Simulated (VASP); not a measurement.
# AlCo in VASP: notebook

AlCo is run at these levels: PBEsol; tasks: single point.

Program: VASP 6.6.1. These are calculated values, not measurements. Logs are shortened: lines on timing, memory, paths and dates and some standing lists are left out, and cuts for length are marked.

## Step 1: The cell of the first run

The cell holds a wire or tube with vacuum around it, 8 atoms: a = 13.200 Å, b = 13.500 Å, c = 2.550 Å, α = 90.00°, β = 90.00°, γ = 90.00°.

## Step 2: Single point, PBEsol

INCAR

```
SYSTEM = AlCo
  ALGO = Normal
  EDIFF = 1E-7
  ENCUT = 520
  GGA = PS
  ISIF = 2
  ISMEAR = 0
  LASPH = .TRUE.
  LCHARG = .TRUE.
  LELF = .TRUE.
  LREAL = .FALSE.
  LVHAR = .TRUE.
  LWAVE = .FALSE.
  NBANDS = 34
  NELM = 60
  PREC = Accurate
  SIGMA = 0.05
```

KPOINTS

```
k-points
0
G
  1 1 19
  0 0 0
```

POSCAR

```
AlCo
1.0
   13.2000000000      0.0000000000      0.0000000000
    0.0000000000     13.5000000000      0.0000000000
    0.0000000000      0.0000000000      2.5503469509
Al Co
4 4
Direct
    0.3233509395      0.3273154632      0.0000000000
    0.3490728146      0.5685998259      0.0000000000
    0.5701819482      0.3524241444      0.0000000000
    0.5401746215      0.5392808908      0.0000000000
    0.4274024905      0.4289944098      0.5000000000
    0.4718228817      0.6680817560      0.5000000000
    0.6719092766      0.4724593896      0.5000000000
    0.6460850274      0.6428441205      0.5000000000
```

Potentials or basis: VASP PAW PBE potentials, release 64 (Al, Co).

On the command line:

```bash
$ cat potpaw_PBE.64/Al/POTCAR potpaw_PBE.64/Co/POTCAR > POTCAR
$ mpirun -np 1 vasp_std > vasp.out
```

OUTCAR:

```text
SYSTEM = AlCo
   EDIFF = 1E-7
   ENCUT = 520
   GGA = PS
   ISIF = 2
   ISMEAR = 0
   LASPH = .TRUE.
   LREAL = .FALSE.
   NELM = 60
   PREC = Accurate

 ion  position               nearest neighbor table
   1  0.323  0.327  0.000-   5 2.32   5 2.32   2 3.27   3 3.28
   2  0.349  0.569  0.000-   6 2.46   6 2.46   5 2.50   5 2.50   4 2.55   1 3.27
   3  0.570  0.352  0.000-   7 2.46   7 2.46   5 2.50   5 2.50   4 2.55   1 3.28
   4  0.540  0.539  0.000-   6 2.34   6 2.34   7 2.34   7 2.34   8 2.35   8 2.35   5 2.46   5 2.46
                             2 2.55   3 2.55
   5  0.427  0.429  0.500-   1 2.32   1 2.32   4 2.46   4 2.46   3 2.50   3 2.50   2 2.50   2 2.50

   6  0.472  0.668  0.500-   8 2.33   4 2.34   4 2.34   2 2.46   2 2.46
   7  0.672  0.472  0.500-   8 2.33   4 2.34   4 2.34   3 2.46   3 2.46
   8  0.646  0.643  0.500-   7 2.33   6 2.33   4 2.35   4 2.35

  LATTYP: Found a simple orthorhombic cell.
 ALAT       =     2.5503469509
 B/A-ratio  =     5.1757663777
 C/A-ratio  =     5.2933974318

  Lattice vectors:

 A1 = (   0.0000000000,   0.0000000000,   2.5503469509)
 A2 = (  13.2000000000,   0.0000000000,   0.0000000000)
 A3 = (   0.0000000000,  13.5000000000,   0.0000000000)

Analysis of symmetry for initial positions (statically):
=====================================================================
 Subroutine PRICEL returns:
 Original cell was already a primitive cell.

 Routine SETGRP: Setting up the symmetry group for a
 simple orthorhombic supercell.

 Subroutine GETGRP returns: Found  2 space group operations
 (whereof  2 operations were pure point group operations)
 out of a pool of  8 trial point group operations.

The static configuration has the point symmetry C_1h.

Analysis of symmetry for dynamics (positions and initial velocities):
=====================================================================
 Subroutine PRICEL returns:
 Original cell was already a primitive cell.

 Routine SETGRP: Setting up the symmetry group for a
 simple orthorhombic supercell.

 Subroutine GETGRP returns: Found  2 space group operations
 (whereof  2 operations were pure point group operations)
 out of a pool of  8 trial point group operations.

The dynamic configuration has the point symmetry C_1h.

 Subroutine INISYM returns: Found  2 space group operations
 (whereof  2 operations are pure point group operations),
 and found     1 'primitive' translations

[... 96 lines left out ...]
   NFREE  =      0    steps in history (QN), initial steepest desc. (CG)
   ISIF   =      2    stress and relaxation
   ISYM   =      2    0-nonsym 1-usesym 2-fastsym
   POTIM  = 0.5000    time-step for ionic-motion
   TEBEG  =    0.0;   TEEND  =   0.0 temperature during run
   PSTRESS=    0.0 pullay stress
   NELECT =      48.0000    total number of electrons
   NUPDOWN=      -1.0000    fix difference up-down
   EMIN   =  10.00;   EMAX   =-10.00  energy-range for DOS
   EFERMI =   0.00;   METHOD = LEGACY
   ISMEAR =     0;   SIGMA  =   0.05  broadening in eV -4-tet -1-fermi 0-gaus
   EFERMI_NEDOS =   21; number of points for ismear=-14 and -15
   IALGO  =     38    algorithm
   IMIX   =      4    mixing-type and parameters
     AMIX     =   0.40;   BMIX     =  1.00
     AMIX_MAG =   1.60;   BMIX_MAG =  1.00
  volume/ion in A,a.u.               =      56.81       383.37
  Fermi-wavevector in a.u.,A,eV,Ry     =   0.773843  1.462351  8.147620  0.598833
  Thomas-Fermi vector in A             =   1.875773
   LORBIT       =      0    0 simple, 1 ext, 2 COOP (PROOUT), +10 PAW based schemes
   GGA     = PS    functional components
   LHFCALC =     F    Hartree Fock is set to
   AEXX    =    0.0000 exact exchange contribution
   IVDW    =     0    specifies the selected vdW correction
   LEPSILON=     F    determine dielectric tensor
   LRPA    =     F    only Hartree local field effects (RPA)
 non-spin polarized calculation
 Gauss-broadening in eV      SIGMA  =   0.05
  energy-cutoff  :      520.00
  volume of cell :      454.47
 maximum number of plane-waves:     12257
 NGX is ok and might be reduce to    98

 number of electron      48.0000011 magnetization

 Free energy of the ion-electron system (eV)
  ---------------------------------------------------
  ext. energy  EPLUGINS =         0.00000000
  ---------------------------------------------------
  free energy    TOTEN  =       -41.18306262 eV

  energy without entropy =      -41.16216968  energy(sigma->0) =      -41.17261615

 E-fermi :  -1.1396     XC(G=0):  -4.0242

 val. band max:       -1.1399502311   @ k =   0.0000   0.0000   0.4737
 cond. band min:      -1.1332638622   @ k =   0.0000   0.0000   0.4737
 fundamental gap:      0.0066863689
 Fermi energy:        -1.1395796689

 k-point     1 :       0.0000    0.0000    0.0000
  band No.  band energies     occupation
      1     -11.0437      2.00000
      2      -8.7281      2.00000
      3      -8.5642      2.00000
      4      -7.0527      2.00000
      5      -5.6537      2.00000
      6      -5.2490      2.00000
[... 359 lines left out ...]
     33       2.9648      0.00000
     34       3.1854      0.00000

------------------------ aborting loop because EDIFF is reached ----------------------------------------

  FORCE on cell =-STRESS in cart. coord.  units (eV):
  Direction    XX          YY          ZZ          XY          YZ          ZX
  --------------------------------------------------------------------------------------
  -------------------------------------------------------------------------------------
  Total        0.0932604      0.0992168      0.1076529     -0.0079040      0.0000000      0.0000000
  in kB        0.3287765      0.3497752      0.3795154     -0.0278644      0.0000000      0.0000000
  external PRESSURE =       0.3526890 kB  Pullay stress =       0.0000000 kB

 VOLUME and BASIS-vectors are now :
 -----------------------------------------------------------------------------
  energy-cutoff  :      520.00
  volume of cell :      454.47
      direct lattice vectors                 reciprocal lattice vectors
    13.200000000  0.000000000  0.000000000     0.075757576  0.000000000  0.000000000
     0.000000000 13.500000000  0.000000000     0.000000000  0.074074074  0.000000000
     0.000000000  0.000000000  2.550346951     0.000000000  0.000000000  0.392103513

 POSITION                                       TOTAL-FORCE (eV/Angst)
 -----------------------------------------------------------------------------------
      4.26823      4.41876      0.00000        -0.002074     -0.002331      0.000000
      4.60776      7.67610      0.00000        -0.019862     -0.010733      0.000000
      7.52640      4.75773      0.00000        -0.010857     -0.020032      0.000000
      7.13031      7.28029      0.00000        -0.007762     -0.007779      0.000000
      5.64171      5.79142      1.27517         0.007378      0.007589      0.000000
      6.22806      9.01910      1.27517        -0.012679      0.027885      0.000000
      8.86920      6.37820      1.27517         0.027802     -0.012838      0.000000
      8.52832      8.67840      1.27517         0.018053      0.018239      0.000000
 -----------------------------------------------------------------------------------
    total drift:                                0.000473      0.000528     -0.000005

  FREE ENERGIE OF THE ION-ELECTRON SYSTEM (eV)
  ---------------------------------------------------
  free  energy   TOTEN  =       -41.1830626250 eV

  energy  without entropy=      -41.1621696807  energy(sigma->0) =      -41.17261615
```

OSZICAR:

```text
N       E                     dE             d eps       ncg     rms          rms(c)
DAV:   1     0.284791848117E+03    0.28479E+03   -0.16582E+04   680   0.110E+03
DAV:   2    -0.297919805601E+02   -0.31458E+03   -0.30037E+03   720   0.276E+02
DAV:   3    -0.501586874015E+02   -0.20367E+02   -0.19310E+02   818   0.898E+01
[... 24 lines left out ...]
DAV:  28    -0.411830609546E+02   -0.43813E-05   -0.59188E-07   570   0.669E-03    0.528E-03
DAV:  29    -0.411830619618E+02   -0.10072E-05   -0.80296E-07   622   0.419E-03    0.285E-03
DAV:  30    -0.411830622701E+02   -0.30830E-06   -0.67204E-08   488   0.182E-03    0.165E-03
DAV:  31    -0.411830625654E+02   -0.29532E-06   -0.49716E-08   474   0.159E-03    0.460E-04
DAV:  32    -0.411830626250E+02   -0.59538E-07   -0.19304E-08   442   0.106E-03
   1 F= -.41183063E+02 E0= -.41172616E+02  d E =-.208929E-01
```

stdout:

```text
POSCAR found type information on POSCAR AlCo
 POSCAR found :  2 types and       8 ions
 scaLAPACK will be used
 -----------------------------------------------------------------------------
|                                                                             |
|                                                                             |
|     You enforced a specific xc type in the INCAR file but a different       |
|     I HOPE YOU KNOW WHAT YOU ARE DOING!                                     |
|                                                                             |
 -----------------------------------------------------------------------------

 LDA part: xc-table for (Slater+PW92), standard interpolation
 POSCAR, INCAR and KPOINTS ok, starting setup
 FFT: planning ... GRIDC
 FFT: planning ... GRID_SOFT
 FFT: planning ... GRID
 WAVECAR not read
 entering main loop
```

Run time: 3.3 min. Hardware: 1 thread of Intel Xeon 6975P-C (Granite Rapids), shared host; peak memory 0.5 GiB.

What came out:

```yaml
Free_energy: -41.1831 eV
Largest_force: 0.031 eV/Å
Band_gap_on_the_k_mesh: zero (bands 24 and 25 overlap by 0.53 eV)
```

Forces in eV/Å, atoms in the order of the input:
```
Al  -0.002 -0.002  0.000
Al  -0.020 -0.011  0.000
Al  -0.011 -0.020  0.000
Al  -0.008 -0.008  0.000
Co   0.007  0.008  0.000
Co  -0.013  0.028  0.000
Co   0.028 -0.013  0.000
Co   0.018  0.018  0.000
```

Levels at points of the mesh, in eV from the Fermi level:
```tsv
k point	band 23	band 24	band 25	band 26	band 27	band 28
(0.00, 0.00, 0.00)	-0.39	-0.18	-0.17	0.05	0.09	0.11
```

Caveat: the PAW data sets were made with another functional, which shifts forces and pressure a little; the run has no spin polarisation.

## Step 3: Single point, PBEsol

This run uses another cell than the first one.

INCAR

```
SYSTEM = AlCo
PREC = Accurate ; ENCUT = 520
EDIFF = 1E-7 ; ISMEAR = 0
SIGMA = 0.05 ; LREAL = .FALSE.
LASPH = .TRUE. ; NELM = 80
ALGO = Normal ; ISIF = 2
LWAVE = .FALSE. ; LCHARG = .FALSE.
GGA = PS ; NBANDS = 34
```

KPOINTS

```
regular mesh
0
G
  1 1 19
  0 0 0
```

POSCAR

```
AlCo
1.0
   13.2000000000      0.0000000000      0.0000000000
    0.0000000000     13.5000000000      0.0000000000
    0.0000000000      0.0000000000      2.8225855362
Al Co
4 4
Direct
    0.3396258218      0.3431896924      0.0000000000
    0.3396258218      0.5522701025      0.0000000000
    0.5534580594      0.3431896924      0.0000000000
    0.5534580594      0.5522701025      0.0000000000
    0.4465419406      0.4477298975      0.5000000000
    0.4465419406      0.6568103076      0.5000000000
    0.6603741782      0.4477298975      0.5000000000
    0.6603741782      0.6568103076      0.5000000000
```

Potentials or basis: VASP PAW PBE potentials, release 64 (Al, Co).

On the command line:

```bash
$ cat potpaw_PBE.64/Al/POTCAR potpaw_PBE.64/Co/POTCAR > POTCAR
$ mpirun -np 1 vasp_std > vasp.out
```

Run time: 4.2 min. Hardware: 1 thread of Intel Xeon 6975P-C (Granite Rapids), shared host; peak memory 0.56 GiB.

Results (log left out):

```
Free energy            : -39.6699 eV
Largest force          : 1.694 eV/Å
Band gap on the k mesh : zero (bands 24 and 25 overlap by 0.45 eV)
```

Forces in eV/Å, atoms in the order of the input:
```
Al   0.036  0.036  0.000
Al   0.796  0.954  0.000
Al   0.954  0.796  0.000
Al   0.699  0.699  0.000
Co  -0.767 -0.767  0.000
Co   0.392 -0.912  0.000
Co  -0.911  0.391  0.000
Co  -1.198 -1.198  0.000
```

Levels at points of the mesh, in eV from the Fermi level:
```csv
k point,band 22,band 23,band 24,band 25,band 26,band 27
"(0.00, 0.00, 0.00)",-0.25,-0.21,-0.14,-0.06,0.00,0.06
```

Caveat: the PAW data sets were made with another functional, which shifts forces and pressure a little; the run has no spin polarisation. Spin polarisation is off, so any magnetic state and its effect on volume and gap are missing.

The gap in the log of VASP goes by the Fermi energy; the results here count the filled bands.